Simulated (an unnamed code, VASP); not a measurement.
One calculation of CdS, two programs

```xyz
2
Lattice="0.0000 2.9100 2.9100 2.9100 0.0000 2.9100 2.9100 2.9100 0.0000" Properties=species:S:1:pos:R:3 pbc="T T T"
Cd    0.0000    0.0000    0.0000
S     4.3650    4.3650    4.3650
```

Alike in both runs: task single point; functional PBE; k mesh 10 × 10 × 10; occupations gaussian, width 0.05 eV; no spin polarisation.

```csv
,VASP,unnamed code
version,VASP 6.6.1,unnamed code
potentials or method,"VASP PAW PBE potentials, release 64 (Cd, S)","scalar-relativistic, plane waves, PAW"
plane-wave cutoff (eV),500,420
valence electrons in the cell,18,26
```

```csv
,VASP,unnamed code,unnamed code less VASP
gap on the k mesh at the Fermi level (eV),1.16,1.16,-0.005
least direct gap on the mesh (eV),1.16,1.16,-0.005
pressure (GPa),3.7,3.3,-0.36
```

VASP's potentials hold 18 valence electrons a cell and the unnamed code's 26, so a difference there can come from the potentials and not from the codes.

Cost of the runs:

- unnamed code: 1.6 s of wall time on 4 threads of an Arm Neoverse N1, started by `dft run input.yaml --threads 4 --pin off --max-ram 9216MiB --backend cpu --events-out ev --progress --plain --runs-dir out`.

Each run was timed once on a shared host, so it is rough. A run may also have computed things that aren't shown. The unnamed code was a development build. These times show the scale of the cost.
